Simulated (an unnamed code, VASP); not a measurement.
One calculation of B23N24, two programs

```xyz
47
Lattice="3.7474 -2.1635 -6.6357 3.7474 -2.1635 6.6357 -7.4947 -4.3271 0.0000" Properties=species:S:1:pos:R:3 pbc="T T T"
B    -3.7371   -5.0551    1.6605
B    -1.2342   -5.0741    1.6606
B    -1.2450   -5.0495   -4.9756
B    -2.4819   -2.8951    1.6604
B     1.2666   -5.0740    1.6599
B     3.7697   -5.0550    1.6601
B     0.0163   -2.9024    1.6601
B     2.5144   -2.8952    1.6605
B     2.5285   -2.8888   -4.9760
B     1.2515   -0.7256    1.6599
B     5.0251   -2.8862    1.6605
B    -2.5124   -5.7633   -1.6662
B    -2.5124   -5.7633    4.9869
B    -3.7610   -3.6016   -1.6668
B    -0.0137   -5.7652   -1.6481
B     2.4850   -5.7648   -1.6557
B    -1.2623   -3.6013   -1.6590
B     1.2367   -3.6008   -1.6573
B     1.2368   -3.6007    4.9781
B    -0.0123   -1.4362   -1.6559
B     3.7350   -3.5998   -1.6591
B     6.2334   -3.5992   -1.6481
B     2.4860   -1.4357   -1.6668
N    -3.7608   -5.0425   -1.6586
N    -0.0135   -7.2060   -1.6561
N    -1.2624   -5.0426    4.9788
N    -1.2625   -5.0426   -1.6582
N     1.2364   -5.0430   -1.6541
N    -2.5110   -2.8794   -1.6607
N    -0.0126   -2.8795   -1.6574
N     3.7348   -5.0430   -1.6576
N     2.4856   -2.8793    4.9814
N     2.4856   -2.8793   -1.6606
N     4.9832   -2.8790   -1.6581
N     1.2359   -0.7154   -1.6570
N    -2.4331   -5.8080   -4.9755
N    -2.4934   -5.7732    1.6608
N     0.0162   -5.7244    1.6599
N    -3.7313   -3.6134    1.6604
N    -1.2351   -3.6181    1.6605
N     2.5260   -5.7731    1.6597
N     1.2680   -3.6173   -4.9755
N     1.2676   -3.6180    1.6603
N     3.7638   -3.6136    1.6606
N     0.0162   -1.4662    1.6596
N     2.5120   -1.4539    1.6603
N     6.2131   -3.6442    1.6596
```

Alike in both runs: task single point; functional PBE; k mesh 2 × 2 × 2; occupations gaussian, width 0.05 eV; collinear spin.

```csv
,VASP,unnamed code
version,VASP 6.6.1,unnamed code
potentials or method,"VASP PAW PBE potentials, release 64 (B, N)","scalar-relativistic, plane waves, PAW"
plane-wave cutoff (eV),520,420
valence electrons in the cell,189,189
```

```tsv
	VASP	unnamed code	unnamed code less VASP
gap on the k mesh at the Fermi level (eV)	none	none	-
net moment per atom (μB)	0.06	0.06	0.000
size of the moment on the site where the two differ most (μB)	0.56	0.41	-0.154
```

Site moments also hang on the region over which each program counts them. A gap of «none» marks a metal or a gap that the smearing closes. The unnamed code's warnings: moment headroom below auto, stability check not made.

The k mesh is coarse, so the values compare programs but aren't converged.

Cost of the runs:

- unnamed code: 20 s of wall time on 4 threads of an Arm Neoverse V1, started by `dft run input.yaml --threads 4 --pin off --max-ram 10240MiB --backend cpu --events-out ev --progress --plain --runs-dir out`.

Each run was timed once on a host shared with other jobs, which can slow it. A time includes anything else that the run computed. The unnamed code was a development build. These times show the scale of the cost.
